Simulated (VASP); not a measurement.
BAs: phonons with PBE+D3(BJ)

BAs:

```xyz
2
Lattice="0.0000 2.3821 2.3821 2.3821 0.0000 2.3821 2.3821 2.3821 0.0000" Properties=species:S:1:pos:R:3 pbc="T T T"
B     0.0000    0.0000    0.0000
As    1.1910    1.1910    1.1910
```

```json
{
  "Program": "VASP 6.6.1",
  "Task": "phonons",
  "Functional": "PBE",
  "Dispersion": "D3(BJ)",
  "Potentials or basis": "VASP PAW PBE potentials, release 64 (B, As)",
  "Cutoff": "500 eV",
  "k mesh": "10 × 10 × 10",
  "Occupations": "gaussian, width 0.01 eV",
  "Spin": "no spin polarisation",
  "Dipole correction": "no",
  "Further INCAR settings": "ALGO = Normal; EDIFF = 1e-08; IBRION = 6; POTIM = 0.015; NSW = 1"
}
```

- Highest phonon frequency at Γ, LO-TO splitting left out: 701 cm⁻¹
- Dispersion energy per atom: -0.333 eV

Phonon frequencies in cm⁻¹ (negative: imaginary):
```csv
q point,frequencies
"(0.000, 0.000, 0.000)",0 0 0 701 701 701
```

Wall time 48 s on 1 thread of Intel Xeon 8481C, on a shared host, peak memory 0.22 GiB.
